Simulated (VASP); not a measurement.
# DyC3 (Amm2) in VASP: single point with PBE

Aim: the single point of DyC3 with PBE.

Everything below comes from runs of VASP 6.6.1. Logs are shortened: lines on timing, memory, paths and dates and some standing lists are left out, and cuts for length are marked.

## Step 1: The cell of the first run

Symmetry: Amm2, No. 38, orthorhombic system. The conventional cell has a = 3.588 Å, b = 6.215 Å, c = 6.091 Å, α = 90.00°, β = 90.00°, γ = 90.00°. Within 3.2 Å of Dy (site symmetry mm2) lie 7 C at 2.45 to 3.16 Å. Within 1.9 Å of C (site symmetry mm2) lie 2 C at 1.42 Å. Within 1.9 Å of C (site symmetry m) lie 2 C at 1.42 to 1.44 Å.

The cell was generated, and may not be a known phase.

## Step 2: Single point, PBE

INCAR

```
PREC     = Accurate       # precision mode
ENCUT    = 600            # plane-wave cutoff, eV
EDIFF    = 1E-6           # SCF threshold, eV
ISMEAR   = 0              # smearing method
SIGMA    = 0.2            # smearing width, eV
LREAL    = F              # projectors in reciprocal space
LASPH    = T              # aspherical terms in the spheres
NELM     = 200            # most SCF steps
ALGO     = Normal         # electronic algorithm
ISIF     = 2              # what is computed and relaxed
LWAVE    = F              # write WAVECAR
LCHARG   = F              # write CHGCAR
GGA      = PE             # functional
NBANDS   = 24             # bands
GGA_COMPAT= F            
LMAXMIX  = 6              # l up to which the mixer works
```

KPOINTS

```
Automatic mesh
0
Gamma
  5 5 5
```

POSCAR

```
DyC3
1.0
    3.5882527969      0.0000000000      0.0000000000
    0.0000000000      3.1073078081      3.0455906790
    0.0000000000     -3.1073078081      3.0455906790
Dy C
1 3
Direct
    0.0000000000      0.2734886199      0.2734886199
    0.0000000000      0.6750119007      0.6750119007
    0.0000000000      0.7597141767      0.9909295727
    0.0000000000      0.9909295727      0.7597141767
```

Potentials or basis: VASP PAW PBE potentials, release 64 (Dy, C).

On the command line:

```console
$ cat potpaw_PBE.64/Dy/POTCAR potpaw_PBE.64/C/POTCAR > POTCAR
$ mpirun -np 1 vasp_std > vasp.out
```

OUTCAR:

```text
PREC = Accurate
   ENCUT = 600
   EDIFF = 1E-6
   ISMEAR = 0
   LREAL = F
   LASPH = T
   NELM = 200
   ISIF = 2
   GGA = PE

 ion  position               nearest neighbor table
   1  0.000  0.273  0.273-   2 2.45   3 2.47   4 2.47   4 2.53   3 2.53
   2  0.000  0.675  0.675-   3 1.42   4 1.42   1 2.45
   3  0.000  0.760  0.991-   2 1.42   4 1.44   1 2.47   1 2.53
   4  0.000  0.991  0.760-   2 1.42   3 1.44   1 2.47   1 2.53

  LATTYP: Found a base centered orthorhombic cell.
 ALAT       =     6.0911813580
 B/A-ratio  =     1.0202644201
 C/A-ratio  =     0.5890897982

  Lattice vectors:

 A1 = (   0.0000000000,   3.1073078081,   3.0455906790)
 A2 = (   0.0000000000,  -3.1073078081,   3.0455906790)
 A3 = (   3.5882527969,   0.0000000000,   0.0000000000)

Analysis of symmetry for initial positions (statically):
=====================================================================
 Subroutine PRICEL returns:
 Original cell was already a primitive cell.

 Routine SETGRP: Setting up the symmetry group for a
 base centered orthorhombic supercell.

 Subroutine GETGRP returns: Found  4 space group operations
 (whereof  4 operations were pure point group operations)
 out of a pool of  8 trial point group operations.

The static configuration has the point symmetry C_2v.

Analysis of symmetry for dynamics (positions and initial velocities):
=====================================================================
 Subroutine PRICEL returns:
 Original cell was already a primitive cell.

 Routine SETGRP: Setting up the symmetry group for a
 base centered orthorhombic supercell.

 Subroutine GETGRP returns: Found  4 space group operations
 (whereof  4 operations were pure point group operations)
 out of a pool of  8 trial point group operations.

The dynamic configuration has the point symmetry C_2v.

 Subroutine INISYM returns: Found  4 space group operations
 (whereof  4 operations are pure point group operations),
 and found     1 'primitive' translations

----------------------------------------------------------------------------------------

                                     Primitive cell

  volume of cell :      67.9155

  direct lattice vectors                    reciprocal lattice vectors
     3.588252797  0.000000000  0.000000000     0.278687165  0.000000000  0.000000000
     0.000000000  3.107307808  3.045590679     0.000000000  0.160910998  0.164171766
     0.000000000 -3.107307808  3.045590679     0.000000000 -0.160910998  0.164171766

  length of vectors
     3.588252797  4.350975109  4.350975109     0.278687165  0.229879790  0.229879790

  position of ions in fractional coordinates (direct lattice)
     0.000000000  0.273488620  0.273488620
     0.000000000  0.675011901  0.675011901
     0.000000000  0.759714177  0.990929573
     0.000000000  0.990929573  0.759714177

  ion indices of the primitive-cell ions
   primitive index   ion index
                 1           1
                 2           2
                 3           3
                 4           4

----------------------------------------------------------------------------------------

 KPOINTS: Automatic mesh

Automatic generation of k-mesh.
 Grid dimensions read from file:
 generate k-points for:    5    5    5

 Generating k-lattice:

  Cartesian coordinates                     Fractional coordinates (reciprocal lattice)
     0.055737433  0.000000000  0.000000000     0.200000000  0.000000000  0.000000000
     0.000000000  0.032182200  0.032834353     0.000000000  0.200000000 -0.000000000
     0.000000000 -0.032182200  0.032834353     0.000000000 -0.000000000  0.200000000

  Length of vectors
     0.055737433  0.045975958  0.045975958

  Shift w.r.t. Gamma in fractional coordinates (k-lattice)
     0.000000000  0.000000000  0.000000000

 Subroutine IBZKPT returns following result:
 ===========================================

 Found     27 irreducible k-points:

 Following reciprocal coordinates:
            Coordinates               Weight
  0.000000  0.000000  0.000000      1.000000
  0.200000  0.000000  0.000000      2.000000
  0.400000  0.000000  0.000000      2.000000
  0.000000  0.200000  0.000000      4.000000
  0.200000  0.200000  0.000000      8.000000
  0.400000  0.200000  0.000000      8.000000
[... 16 lines left out ...]
  0.200000  0.400000  0.400000      4.000000
  0.400000  0.400000  0.400000      4.000000
 [... further k-points ...]
   k-points           NKPTS =     27   k-points in BZ     NKDIM =     27   number of bands    NBANDS=     24
   number of dos      NEDOS =    301   number of ions     NIONS =      4
   total plane-waves  NPLWV =  38880
   dimension x,y,z NGX =    30 NGY =   36 NGZ =   36
   dimension x,y,z NGXF=    60 NGYF=   72 NGZF=   72
   ions per type =               1   3
   NGX,Y,Z   is equivalent  to a cutoff of  13.90, 13.76, 13.76 a.u.
   NGXF,Y,Z  is equivalent  to a cutoff of  27.80, 27.51, 27.51 a.u.
 SYSTEM =  unknown system
   PREC   = accura    normal or accurate (medium, high low for compatibility)
   ISTART =      0    job   : 0-new  1-cont  2-samecut
   ICHARG =      2    charge: 1-file 2-atom 10-const
   ISPIN  =      1    spin polarized calculation?
   LNONCOLLINEAR =      F non collinear calculations
   LSORBIT =      F    spin-orbit coupling
   LASPH  =      T    aspherical Exc in radial PAW
   ENCUT  =  600.0 eV  44.10 Ry    6.64 a.u.   7.17  8.69  8.69*2*pi/ulx,y,z
   NELM   =    200;   NELMIN=  2; NELMDL= -5     # of ELM steps
   EDIFF  = 0.1E-05   stopping-criterion for ELM
   LREAL  =      F    real-space projection
   EDIFFG = 0.1E-04   stopping-criterion for IOM
   NSW    =      0    number of steps for IOM
   IBRION =     -1    ionic relax: 0-MD 1-quasi-New 2-CG
   NFREE  =      0    steps in history (QN), initial steepest desc. (CG)
   ISIF   =      2    stress and relaxation
   ISYM   =      2    0-nonsym 1-usesym 2-fastsym
   POTIM  = 0.5000    time-step for ionic-motion
   TEBEG  =    0.0;   TEEND  =   0.0 temperature during run
   PSTRESS=    0.0 pullay stress
   NELECT =      32.0000    total number of electrons
   NUPDOWN=      -1.0000    fix difference up-down
   EMIN   =  10.00;   EMAX   =-10.00  energy-range for DOS
   EFERMI =   0.00;   METHOD = LEGACY
   ISMEAR =     0;   SIGMA  =   0.20  broadening in eV -4-tet -1-fermi 0-gaus
   EFERMI_NEDOS =   21; number of points for ismear=-14 and -15
   IALGO  =     38    algorithm
   IMIX   =      4    mixing-type and parameters
     AMIX     =   0.40;   BMIX     =  1.00
     AMIX_MAG =   1.60;   BMIX_MAG =  1.00
  volume/ion in A,a.u.               =      16.98       114.58
  Fermi-wavevector in a.u.,A,eV,Ry     =   1.273900  2.407321 22.079810  1.622820
  Thomas-Fermi vector in A             =   2.406697
   LORBIT       =      0    0 simple, 1 ext, 2 COOP (PROOUT), +10 PAW based schemes
   GGA     = PE    functional components
   LHFCALC =     F    Hartree Fock is set to
   AEXX    =    0.0000 exact exchange contribution
   IVDW    =     0    specifies the selected vdW correction
   LEPSILON=     F    determine dielectric tensor
   LRPA    =     F    only Hartree local field effects (RPA)
 non-spin polarized calculation
 Gauss-broadening in eV      SIGMA  =   0.20
  energy-cutoff  :      600.00
  volume of cell :       67.92
 maximum number of plane-waves:      2277
 NGX is ok and might be reduce to    30

 number of electron      31.9999999 magnetization

 Free energy of the ion-electron system (eV)
  ---------------------------------------------------
  ext. energy  EPLUGINS =         0.00000000
  ---------------------------------------------------
  free energy    TOTEN  =       -28.04555706 eV

  energy without entropy =      -27.48807253  energy(sigma->0) =      -27.76681480

 E-fermi :   2.2440     XC(G=0):  -9.3109

 val. band max:        2.2422819965   @ k =   0.4000  -0.2000   0.2000
 cond. band min:       2.2444129240   @ k =   0.4000   0.4000   0.2000
 fundamental gap:      0.0021309275
 Fermi energy:         2.2440186859

 k-point     1 :       0.0000    0.0000    0.0000
  band No.  band energies     occupation
      1     -42.7276      2.00000
      2     -19.0103      2.00000
      3     -18.9648      2.00000
      4     -18.9243      2.00000
      5     -15.9817      2.00000
      6      -5.0843      2.00000
[... 16 lines left out ...]
     23       8.8657      0.00000
     24       9.1231      0.00000

 k-point     2 :       0.2000    0.0000    0.0000
  band No.  band energies     occupation
      1     -42.7210      2.00000
      2     -19.1435      2.00000
      3     -18.9509      2.00000
      4     -18.9108      2.00000
      5     -15.9398      2.00000
      6      -5.0153      2.00000
[... 16 lines left out ...]
     23       8.1374      0.00000
     24       9.6173      0.00000

 k-point     3 :       0.4000    0.0000    0.0000
  band No.  band energies     occupation
      1     -42.7103      2.00000
      2     -19.3510      2.00000
      3     -18.9284      2.00000
      4     -18.8889      2.00000
      5     -15.8709      2.00000
      6      -4.8973      2.00000
[... 16 lines left out ...]
     23       7.4869      0.00000
     24       9.9475      0.00000

 k-point     4 :       0.0000    0.2000    0.0000
  band No.  band energies     occupation
      1     -42.7271      2.00000
      2     -19.0174      2.00000
      3     -19.0085      2.00000
      4     -18.9290      2.00000
      5     -15.8999      2.00000
      6      -5.7180      2.00000
[... 16 lines left out ...]
     23       7.9828      0.00000
     24       8.6458      0.00000

 k-point     5 :       0.2000    0.2000    0.0000
  band No.  band energies     occupation
      1     -42.7205      2.00000
      2     -19.1414      2.00000
      3     -19.0019      2.00000
      4     -18.9155      2.00000
      5     -15.8607      2.00000
      6      -5.6210      2.00000
[... 451 lines left out ...]
 k-point    22 :       0.0000    0.4000    0.4000
  band No.  band energies     occupation
      1     -42.7247      2.00000
      2     -19.0638      2.00000
      3     -19.0086      2.00000
      4     -19.0015      2.00000
      5     -15.8684      2.00000
      6      -5.7195      2.00000
[... 16 lines left out ...]
     23       7.8931      0.00000
     24       8.7474      0.00000

 k-point    23 :       0.2000    0.4000    0.4000
  band No.  band energies     occupation
      1     -42.7181      2.00000
      2     -19.1326      2.00000
      3     -19.0476      2.00000
      4     -18.9934      2.00000
      5     -15.8314      2.00000
      6      -5.6291      2.00000
[... 16 lines left out ...]
     23       8.0756      0.00000
     24       8.4124      0.00000

 k-point    24 :       0.4000    0.4000    0.4000
  band No.  band energies     occupation
      1     -42.7075      2.00000
      2     -19.3370      2.00000
      3     -19.0214      2.00000
      4     -18.9686      2.00000
      5     -15.7703      2.00000
      6      -5.4720      2.00000
[... 16 lines left out ...]
     23       7.9010      0.00000
     24       7.9379      0.00000

 [... further k-points ...]
[... 5 lines left out ...]
  --------------------------------------------------------------------------------------
  -------------------------------------------------------------------------------------
  Total        0.4465946     -0.1740575      0.6082836      0.0000000      0.0000000      0.0000000
  in kB       10.5355015     -4.1061463     14.3498652      0.0000000      0.0000000      0.0000000
  external PRESSURE =       6.9264068 kB  Pullay stress =       0.0000000 kB

 VOLUME and BASIS-vectors are now :
 -----------------------------------------------------------------------------
  energy-cutoff  :      600.00
  volume of cell :       67.92
      direct lattice vectors                 reciprocal lattice vectors
     3.588252797  0.000000000  0.000000000     0.278687165  0.000000000  0.000000000
     0.000000000  3.107307808  3.045590679     0.000000000  0.160910998  0.164171766
     0.000000000 -3.107307808  3.045590679     0.000000000 -0.160910998  0.164171766

 POSITION                                       TOTAL-FORCE (eV/Angst)
 -----------------------------------------------------------------------------------
      0.00000      0.00000      1.66587         0.000000      0.000000     -0.190636
      0.00000      0.00000      4.11162         0.000000      0.000000     -0.157113
      0.00000     -0.71846      5.33174         0.000000      0.088087      0.173875
      0.00000      0.71846      5.33174         0.000000     -0.088087      0.173875
 -----------------------------------------------------------------------------------
    total drift:                               -0.000000      0.000000     -0.000728

  FREE ENERGIE OF THE ION-ELECTRON SYSTEM (eV)
  ---------------------------------------------------
  free  energy   TOTEN  =       -28.0455570571 eV

  energy  without entropy=      -27.4880725337  energy(sigma->0) =      -27.76681480
```

Run time: 5.9 min. Hardware: 1 thread of Intel Xeon 8481C, shared host; peak memory 0.23 GiB.

What came out:

| Property | Result |
| --- | --- |
| Free energy | -28.0456 eV |
| Pressure | 0.7 GPa |
| Largest force | 0.195 eV/Å |
| Band gap on the k mesh | zero (bands 16 and 17 overlap by 0.09 eV) |

Forces in eV/Å, atoms in the order of the input:
```
Dy   0.000  0.000 -0.191
C    0.000  0.000 -0.157
C    0.000  0.088  0.174
C    0.000 -0.088  0.174
```

Stress tensor (GPa, compression positive):
```
 1.05  0.00  0.00
 0.00 -0.41  0.00
 0.00  0.00  1.43
```

Levels at points of the mesh, in eV from the Fermi level:
```
           k point  band 13  band 14  band 15  band 16  band 17  band 18  band 19  band 20  band 21  band 22
(0.00, 0.00, 0.00)    -0.12    -0.12    -0.09    -0.09    -0.08    -0.04    -0.01     2.90     2.95     6.15
```

Caveat: spin-orbit coupling is left out, which moves the levels of the heavy elements; semilocal functionals describe open f shells poorly, which spoils levels, moments and volumes. Spin polarisation is off, so any magnetic state and its effect on volume and gap are missing.
